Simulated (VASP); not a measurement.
A run of VASP 6.6.1 is set up as follows.

The input INCAR:

```
SYSTEM = Te2I3
ALGO     = Normal         ! electronic algorithm
EDIFF    = 1E-6           ! SCF threshold, eV
EDIFFG   = -0.01          ! ionic threshold
ENCUT    = 600            ! plane-wave cutoff, eV
GGA      = PE             ! functional
IBRION   = 2              ! ionic algorithm
ISIF     = 3              ! what is computed and relaxed
ISMEAR   = 0              ! smearing method
LASPH    = .True.         ! aspherical terms in the spheres
LCHARG   = .False.        ! write CHGCAR
LREAL    = .False.        ! projectors in reciprocal space
LWAVE    = .False.        ! write WAVECAR
NELM     = 80             ! most SCF steps
NSW      = 100            ! ionic steps
PREC     = Accurate       ! precision mode
SIGMA    = 0.1            ! smearing width, eV
```

KPOINTS

```
k-points
0
Gamma
  6 6 6
  0 0 0
```

File POSCAR:

```
Te2I3
1.0
    4.1242031070      2.3811097740      4.4176791215
   -4.1242031070      2.3811097740      4.4176791215
    0.0000000000     -4.7622195481      4.4176791215
Te I
2 3
Direct
    0.3285016344      0.3285016344      0.3285016344
    0.6714983656      0.6714983656      0.6714983656
    0.2760181639      0.7239818361      0.0000000000
    0.0000000000      0.2760181639      0.7239818361
    0.7239818361      0.0000000000      0.2760181639
```

Potentials or basis: VASP PAW PBE potentials, release 64 (Te, I).

Launch:

```console
$ cat potpaw_PBE.64/Te/POTCAR potpaw_PBE.64/I/POTCAR > POTCAR
$ mpirun -np 1 vasp_std > vasp.out
```

(1) What does it give for the band gap on the k mesh?

(2) Predict the relaxed cell.

## Answers

(1) zero (an odd number of electrons rules out a gap without spin polarisation).

(2) a = 6.780 Å, b = 6.780 Å, c = 6.780 Å, α = 73.18°, β = 73.18°, γ = 73.18°.

Caveat: spin-orbit coupling is left out, which moves the levels of the heavy elements; an odd number of electrons without spin polarisation forces a metal; a magnetic or distorted state may lie lower.

The PBE cell relaxation behind this (5 atoms in its input) took 14 min (wall time) on one MPI rank of AMD EPYC 9R45 (Zen 5). The host was shared with other jobs.
